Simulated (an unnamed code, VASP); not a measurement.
# One calculation of YSi2, two programs

```
CELL_PARAMETERS angstrom
3.85641 0.00000 0.00000
-1.92820 3.33975 0.00000
0.00000 0.00000 4.14689
ATOMIC_POSITIONS crystal
Y 0.99523 0.99958 0.99994
Si 0.33462 0.68463 0.51581
Si 0.65850 0.32704 0.49520
```

Alike in both runs: task single point; functional LDA; k mesh 6 × 6 × 5; occupations methfessel-paxton of order 1, width 0.1 eV; no spin polarisation.

|  | VASP | unnamed code |
| --- | --- | --- |
| version | VASP 6.6.1 | unnamed code |
| potentials or method | VASP PAW LDA potentials, release 64 (Y_sv, Si), cutoff 520 eV | plane waves, PAW |
| valence electrons in the cell | 19 | 19 |

|  | VASP | unnamed code | unnamed code less VASP |
| --- | --- | --- | --- |
| pressure (GPa) | 4.9 | 4.9 | -0.04 |
| traceless stress, the component that is largest in VASP (GPa) | -9.40 | -9.42 | -0.020 |
| rms of the force components (eV/Å) | 0.625 | 0.624 | -0.0008 |

LDA's correlation is that of Perdew and Zunger in VASP and of Perdew and Wang (1992) in the unnamed code. Atom by atom the forces differ by 0.001 eV/Å (rms over components). The unnamed code's warnings: stress scf threshold loose.
